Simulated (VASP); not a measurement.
Write the native input for VASP 6.6.1 that does the following.

```yaml
Task: relaxation of cell and atoms
Functional: PBE
Potentials_or_basis: VASP PAW PBE potentials, release 64 (P)
Cutoff: 600 eV
k_mesh: 6 × 6 × 6
Occupations: gaussian, width 0.1 eV
Spin: no spin polarisation
Dipole_correction: no
Further_INCAR_settings: ALGO = Normal; EDIFF = 1e-07; IBRION = 2; EDIFFG = -0.01; NSW = 100; ISIF = 3
```

The structure of P lies in POSCAR:

```
P
1.0
    3.9710738724      2.2927005692      3.0202319941
   -3.9710738724      2.2927005692      3.0202319941
    0.0000000000     -4.5854011384      3.0202319941
P
9
Direct
    0.7304444720      0.8067234457      0.3839957093
    0.3839957093      0.7304444720      0.8067234457
    0.8067234457      0.3839957093      0.7304444720
    0.6160042907      0.1932765543      0.2695555280
    0.1932765543      0.2695555280      0.6160042907
    0.2695555280      0.6160042907      0.1932765543
    0.1291334995      0.8708665005      0.5000000000
    0.5000000000      0.1291334995      0.8708665005
    0.8708665005      0.5000000000      0.1291334995
```

The cell was generated, and may not be a known phase.

One way to write it, as run:

INCAR

```
SYSTEM = P
  ALGO = Normal
  EDIFF = 1E-7
  EDIFFG = -0.01
  ENCUT = 600
  GGA = PE
  IBRION = 2
  ISIF = 3
  ISMEAR = 0
  LASPH = .TRUE.
  LCHARG = .FALSE.
  LREAL = .FALSE.
  LWAVE = .FALSE.
  NELM = 80
  NSW = 100
  PREC = Accurate
  SIGMA = 0.1
```

KPOINTS

```
k-points
0
G
  6 6 6
  0 0 0
```

Potentials or basis: VASP PAW PBE potentials, release 64 (P).

Run with:

```console
$ cat potpaw_PBE.64/P/POTCAR > POTCAR
$ mpirun -np 1 vasp_std > vasp.out
```

It gave:

```json
{"Relaxed volume": "18.20 Å³/atom", "Relaxed cell": "a = 5.477 Å, b = 5.477 Å, c = 5.477 Å, α = 92.49°, β = 92.49°, γ = 92.49°", "Space group after relaxing (to 0.1 Å)": "R32 (No. 155)", "Energy gained by relaxing": "1.3 meV/atom", "Ionic steps": "12", "Pressure after relaxing": "0.0 GPa", "Largest force after relaxing": "0.007 eV/Å", "Band gap on the k mesh": "zero (an odd number of electrons rules out a gap without spin polarisation)"}
```

Caveat: an odd number of electrons without spin polarisation forces a metal; a magnetic or distorted state may lie lower.

It took 10 min on 1 thread of AMD EPYC 9R45 96-Core Processor (Zen 5) (shared host), peak memory 0.35 GiB.
